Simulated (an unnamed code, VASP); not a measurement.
AlN in VASP and in the unnamed code

```xyz
4
Lattice="3.1110 -0.0156 -0.0156 -1.5690 2.7020 -0.0057 -0.0249 -0.0249 4.9780" Properties=species:S:1:pos:R:3 pbc="T T T"
Al   -0.0090    1.7961   -0.0090
Al    1.5386    0.8778    2.4767
N    -0.0186    1.7866    1.9075
N     1.5290    0.8683    4.3933
```

Change from the starting cell: equal xy, yz and zx shear strains of -1 %.

Alike in both runs: task single point; functional PBE; k mesh 11 × 11 × 6; occupations fermi-dirac, width 0.02 eV; no spin polarisation.

|  | VASP | unnamed code |
| --- | --- | --- |
| version | VASP 6.6.1 | unnamed code |
| potentials or method | VASP PAW PBE potentials, release 64 (Al, N), cutoff 520 eV | all-electron LAPW, scalar-relativistic |

```tsv
	VASP	unnamed code	unnamed code less VASP
gap on the k mesh at the Fermi level (eV)	4.16	4.15	-0.004
pressure (GPa)	3.8	4.0	+0.16
traceless stress, the component that is largest in VASP (GPa)	1.81	1.80	-0.015
rms of the force components (eV/Å)	0.131	0.131	-0.0002
```

Atom by atom the forces differ by 0.000 eV/Å (rms over components). The unnamed code ran all-electron here, and VASP with PAW potentials.

How long it took:

- unnamed code: 97 s of wall time on 1 thread of an Intel Xeon 6975P-C (Granite Rapids), started by `dft run input.yaml --threads 1 --pin off --max-ram 4096MiB --backend cpu --events-out ev --progress --plain --runs-dir out`.

Each time is that of a single run on a shared host, so it is rough. A run may also have computed things that aren't shown. The unnamed code was a development build. These times show the scale of the cost.
